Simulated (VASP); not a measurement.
CaSe, 16 atoms in the cell. The typed cell holds 16 atoms: a = 9.276 Å, b = 9.276 Å, c = 9.276 Å, α = 60.00°, β = 60.00°, γ = 60.00°. 

| Item | Value |
| --- | --- |
| Program | VASP 6.6.1 |
| Task | single point |
| Functional | PBE |
| Potentials or basis | VASP PAW PBE potentials, release 64 (Ca_sv, Se) |
| Cutoff | 520 eV |
| k mesh | 2 × 2 × 2 |
| Occupations | fermi-dirac, width 0.052 eV |
| Spin | no spin polarisation |
| Dipole correction | no |
| Further INCAR settings | LREAL = Auto; ALGO = Normal; EDIFF = 1e-06; NBANDS = 78 |

Potentials or basis: VASP PAW PBE potentials, release 64 (Ca_sv, Se).

Run with:

```sh
$ cat potpaw_PBE.64/Ca_sv/POTCAR potpaw_PBE.64/Se/POTCAR > POTCAR
$ mpirun -np 1 vasp_std > vasp.out
```

Hardware: 1 thread of Intel(R) Xeon(R) Platinum 8259CL CPU @ 2.50GHz (Skylake/Cascade Lake), with other jobs on the host.

Task: How long does it take, and how much memory?

Result: Run time: 19 min on 1 thread of Intel(R) Xeon(R) Platinum 8259CL CPU @ 2.50GHz (Skylake/Cascade Lake), on a shared host, peak memory 0.78 GiB. Counts: scf iterations 16, k points 8.
